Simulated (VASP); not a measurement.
Here is a VASP 6.6.1 calculation.

File INCAR:

```
  ALGO = Normal
  EDIFF = 1E-6
  ENCUT = 520
  GGA = PE
  ISIF = 2
  ISMEAR = 0
  LASPH = True
  LCHARG = True
  LELF = True
  LREAL = False
  LVHAR = True
  LWAVE = False
  NBANDS = 23
  NELM = 80
  PREC = Accurate
  SIGMA = 0.1
```

KPOINTS

```
k-points
0
Gamma
  12 12 6
```

File POSCAR:

```
Te
1.0
    5.3693603997      0.0000000000      0.0000000000
   -2.6846801999      4.6500025082      0.0000000000
    0.0000000000      0.0000000000      6.4142807533
Te
5
Direct
    0.6666666667      0.3333333333      0.7390644844
    0.6666666667      0.3333333333      0.2609355156
    0.0000000000      0.0000000000      0.0000000000
    0.0000000000      0.0000000000      0.5000000000
    0.3333333333      0.6666666667      0.0000000000
```

Potentials or basis: VASP PAW PBE potentials, release 64 (Te).

Launch:

```bash
$ cat potpaw_PBE.64/Te/POTCAR > POTCAR
$ mpirun -np 1 vasp_std > vasp.out
```

(1) What does it give for the band gap on the k mesh?

(2) Estimate the pressure.

Answers

(1) zero (bands 15 and 16 overlap by 1.62 eV).

(2) -0.1 GPa.

Caveat: spin-orbit coupling is left out, which moves the levels of the heavy elements.

Run time: the PBE single point behind this (5 atoms in its input) took 1.9 min of wall time on one MPI rank of AMD EPYC 9R45 (Zen 5). The host was shared, so the time is rough.
